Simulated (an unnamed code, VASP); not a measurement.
## Two plane-wave programs on AlIn2As2P

```
Al In P As
1.0
    -2.72029    2.72029    5.43637
     2.72029   -2.72029    5.43637
     2.72029    2.72029   -5.43637
Al In P As
1 2 1 2
Cartesian
  0.0000 0.0000 0.0000
  0.0000 2.7203 0.0000
  2.7203 0.0000 0.0000
  0.0000 0.0000 5.4364
  0.0000 2.7203 2.7182
  2.7203 0.0000 2.7182
```

Alike in both runs: functional PBE; k mesh 10 × 10 × 10; occupations gaussian, width 0.1 eV; no spin polarisation.

The unnamed code relaxed the structure, and its values are those at the end. VASP's run is a single point on that final structure, the one shown.

```csv
,VASP,unnamed code
version,VASP 6.6.1,unnamed code
potentials or method,"VASP PAW PBE potentials, release 64 (Al, In_d, P, As)","scalar-relativistic, plane waves, PAW"
plane-wave cutoff (eV),520,420
valence electrons in the cell,44,64
```

|  | VASP | unnamed code | unnamed code less VASP |
| --- | --- | --- | --- |
| gap on the k mesh at the Fermi level (eV) | none | none | - |
| pressure (GPa) | 0.0 | 0.0 | +0.02 |

A gap of «none» marks a metal or a gap that the smearing closes. The functional is the same, so the differences come from potentials, cutoffs and numerics. VASP's potentials hold 44 valence electrons a cell and the unnamed code's 64, so a difference there can come from the potentials and not from the codes.

Run times:

|  | unnamed code | VASP |
| --- | --- | --- |
| wall time | 182 s | not given |
| run on | 1 thread | 1 core |
| processor | Intel Xeon Platinum 8259CL (Skylake/Cascade Lake) | Intel Xeon Platinum 8259CL (Skylake/Cascade Lake) |
| launch command | `dft run input.yaml --threads 1 --pin off --max-ram 2560MiB --backend cpu --events-out ev --progress --plain --runs-dir out` | `mpirun -np 1 vasp_std > vasp.out` |

Each time is that of a single run on a shared host, so it is rough. The unnamed code's time covers its whole relaxation, of 4 steps. The unnamed code was a development build. These times show the scale of the cost.
